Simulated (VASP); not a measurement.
I:

```xyz
1
Lattice="3.4644 0.0000 0.0000 0.0000 3.4644 0.0000 0.0000 0.0000 3.4644" Properties=species:S:1:pos:R:3 pbc="T T T"
I     0.0000    0.0000    0.0000
```

Base run:

- Program: VASP 6.6.1
- Functional: PBE
- Potentials or basis: VASP PAW PBE potentials, release 64 (I)
- Cutoff: 520 eV
- k mesh: 10 × 10 × 10
- Occupations: fermi-dirac, width 0.05 eV
- Spin: no spin polarisation

Its results: pressure 0.0 GPa.

The run is repeated on the same cell with these changes: k mesh from 10 × 10 × 10 to 4 × 4 × 4. What comes out?

Pressure -1.0 GPa.

Caveats: some runs use coarse meshes; an odd number of electrons without spin polarisation forces a metal; a magnetic or distorted state may lie lower.

Run times: of two timed runs behind this (PBE single point), the shorter took 2.8 s of wall time and the longer 7.9 s, on one MPI rank of Intel Xeon 6975P-C (Granite Rapids). The hosts were shared, so the times are rough.
